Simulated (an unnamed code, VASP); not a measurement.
Two plane-wave programs on PbO

```
CELL_PARAMETERS angstrom
3.97440 0.00000 0.00000
0.00000 3.97440 0.00000
0.00000 0.00000 5.02200
ATOMIC_POSITIONS crystal
Pb 0.00000 0.50000 0.23510
Pb 0.50000 0.00000 0.76490
O 0.00000 0.00000 0.00000
O 0.50000 0.50000 0.00000
```

Alike in both runs: task relaxation of cell and atoms; functional PBE; dispersion D3(BJ); k mesh 8 × 8 × 6; occupations gaussian, width 0.02 eV; no spin polarisation.

|  | VASP | unnamed code |
| --- | --- | --- |
| version | VASP 6.6.1 | unnamed code |
| potentials or method | VASP PAW PBE potentials, release 64 (Pb_d, O) | scalar-relativistic, plane waves, PAW |
| plane-wave cutoff (eV) | 600 | 420 |
| valence electrons in the cell | 40 | 40 |

```tsv
	VASP	unnamed code	unnamed code less VASP
gap on the k mesh at the Fermi level, each at its own relaxed structure (eV)	1.25	1.27	+0.020
relaxed volume (Å³/atom)	20.21	20.32	+0.109
relaxed length of the cell vector where the two differ most in proportion (Å)	4.966	4.995	+0.0290
```

The unnamed code's warnings: relaxed geometry near dispersion switch.

Spin-orbit coupling is off throughout.

Time and hardware:

- unnamed code: 42 s of wall time on 1 thread of an Intel Xeon Platinum 8375C (Ice Lake), started by `dft run input.yaml --threads 1 --pin off --max-ram 3072MiB --backend cpu --events-out ev --progress --plain --runs-dir out`.

Each run was timed once on a shared host, so it is rough. The unnamed code's time covers its whole relaxation, of 8 steps. The unnamed code was a development build. These times show the scale of the cost.
